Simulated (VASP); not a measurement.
Input of a VASP 6.6.1 run:

Contents of INCAR:

```
SYSTEM = Co
PREC = Accurate ; ENCUT = 520
EDIFF = 1E-7 ; ISMEAR = -1
SIGMA = 0.1 ; LREAL = .False.
LASPH = .True. ; NELM = 100
ALGO = Normal ; ISIF = 2
LWAVE = .False. ; LCHARG = .True.
LELF = .True. ; LVHAR = .True.
NBANDS = 16
```

Contents of KPOINTS:

```
Automatic mesh
0
Gamma
  25 25 13
  0 0 0
```

POSCAR

```
Co
1.0
    2.4619227973      0.0000000000      0.0000000000
   -1.2309613986      2.1320876846      0.0000000000
    0.0000000000      0.0000000000      3.9661404526
Co
2
Direct
    0.3333333333      0.6666666667      0.2500000000
    0.6666666667      0.3333333333      0.7500000000
```

Potentials or basis: VASP PAW LDA potentials, release 64 (Co).

Launch:

```console
$ cat potpaw_LDA.64/Co/POTCAR > POTCAR
$ mpirun -np 1 vasp_std > vasp.out
```

(1) Predict the pressure.

(2) Estimate the band gap on the k mesh.

## Answers

(1) -20.3 GPa.

(2) zero (band 9 reaches 10.88 eV, above the bottom of band 10 at 9.35 eV).

Caveat: the run has no spin polarisation.

Time and hardware: the LDA single point behind this (2 atoms in its input) took 78 s on one MPI rank of AMD EPYC 7R13 (Zen 3). The host was shared, so the time is rough.
